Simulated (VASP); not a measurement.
Ca2TeS, 4 atoms in the cell. Symmetry: R-3m, No. 166, trigonal system. The conventional cell has a = 4.257 Å, b = 4.257 Å, c = 21.042 Å, α = 90.00°, β = 90.00°, γ = 120.00°. S (site symmetry -3m) has 6 Ca at 2.92 Å within 3.8 Å. Te (site symmetry -3m) has 6 Ca at 3.12 Å and 6 Te at 4.26 Å and 6 S at 4.28 Å within 4.3 Å. Ca (site symmetry 3m) has 3 S at 2.92 Å and 3 Te at 3.12 Å within 3.8 Å. 

```yaml
Program: VASP 6.6.1
Task: single point
Functional: r2SCAN
Potentials_or_basis: VASP PAW PBE potentials, release 64 (S, Te, Ca_sv)
Cutoff: 550 eV
k_mesh: 4 × 4 × 4
Occupations: gaussian, width 0.01 eV
Spin: no spin polarisation
Dipole_correction: no
Further_INCAR_settings: ALGO = Normal; EDIFF = 1e-06; NBANDS = 24
```

Potentials or basis: VASP PAW PBE potentials, release 64 (S, Te, Ca_sv).

Launch:

```console
$ cat potpaw_PBE.64/S/POTCAR potpaw_PBE.64/Te/POTCAR potpaw_PBE.64/Ca_sv/POTCAR > POTCAR
$ cp INCAR.step1 INCAR
$ mpirun -np 1 vasp_std > vasp.out
$ cp INCAR.step2 INCAR
$ mpirun -np 1 vasp_std > vasp.out
```

Hardware: 1 thread of Intel Xeon 8481C, on a shared host.

Question: Estimate the wall time of this run.

Answer: Wall time 10 min on 1 thread of Intel Xeon 8481C, on a shared host, peak memory 0.56 GiB. Counts: k points 13.
